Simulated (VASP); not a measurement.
Write the native input for VASP 6.6.1 that does the following.

```yaml
Task: single point
Functional: r2SCAN
Potentials_or_basis: VASP PAW PBE potentials, release 64 (In_d, Se)
Cutoff: 520 eV
k_mesh: 8 × 8 × 8
Occupations: fermi-dirac, width 0.05 eV
Spin: no spin polarisation
Dipole_correction: no
Further_INCAR_settings: ALGO = Normal; EDIFF = 1e-06; NBANDS = 27
```

The system is InSe.

```
In Se
1.0
     2.01325    1.16235    8.49590
    -2.01325    1.16235    8.49590
     0.00000   -2.32470    8.49590
In Se
2 2
Direct
  0.88860 0.88860 0.88860
  0.00000 0.00000 0.00000
  0.17190 0.17190 0.17190
  0.38350 0.38350 0.38350
```

One way to write it, as run:

POSCAR

```
InSe
1.0
    2.0132454191      1.1623477847      8.4958956687
   -2.0132454191      1.1623477847      8.4958956687
    0.0000000000     -2.3246955694      8.4958956687
In Se
2 2
Direct
    0.8886000000      0.8886000000      0.8886000000
    0.0000000000      0.0000000000      0.0000000000
    0.1719000000      0.1719000000      0.1719000000
    0.3835000000      0.3835000000      0.3835000000
```

INCAR.step1

```
PREC = Accurate
ENCUT = 520
ISMEAR = -1
SIGMA = 0.05
LREAL = False
LASPH = True
NELM = 60
NBANDS = 27
GGA = PE
ALGO = Normal
EDIFF = 1E-4
LWAVE = True
LCHARG = False
```

INCAR.step2

```
PREC = Accurate
ENCUT = 520
EDIFF = 1E-6
ISMEAR = -1
SIGMA = 0.05
LREAL = False
LASPH = True
NELM = 60
ALGO = Normal
ISIF = 2
LWAVE = False
LCHARG = False
METAGGA = R2SCAN
LMIXTAU = True
NBANDS = 27
ISTART = 1
```

KPOINTS

```
regular mesh
0
Gamma
  8 8 8
```

Potentials or basis: VASP PAW PBE potentials, release 64 (In_d, Se).

Launch:

```sh
$ cat potpaw_PBE.64/In_d/POTCAR potpaw_PBE.64/Se/POTCAR > POTCAR
$ cp INCAR.step1 INCAR
$ mpirun -np 1 vasp_std > vasp.out
$ cp INCAR.step2 INCAR
$ mpirun -np 1 vasp_std > vasp.out
```

Results of the run:

* Pressure: 0.1 GPa
* Largest force: 0.170 eV/Å
* Band gap on the k mesh: 0.80 eV

Caveat: the PAW data sets were made with another functional, which shifts forces and pressure a little; spin-orbit coupling is left out, which moves the levels of the heavy elements.

Wall time 45 min on 1 thread of Intel(R) Xeon(R) 6975P-C (Granite Rapids), with other jobs on the host, peak memory 0.85 GiB.
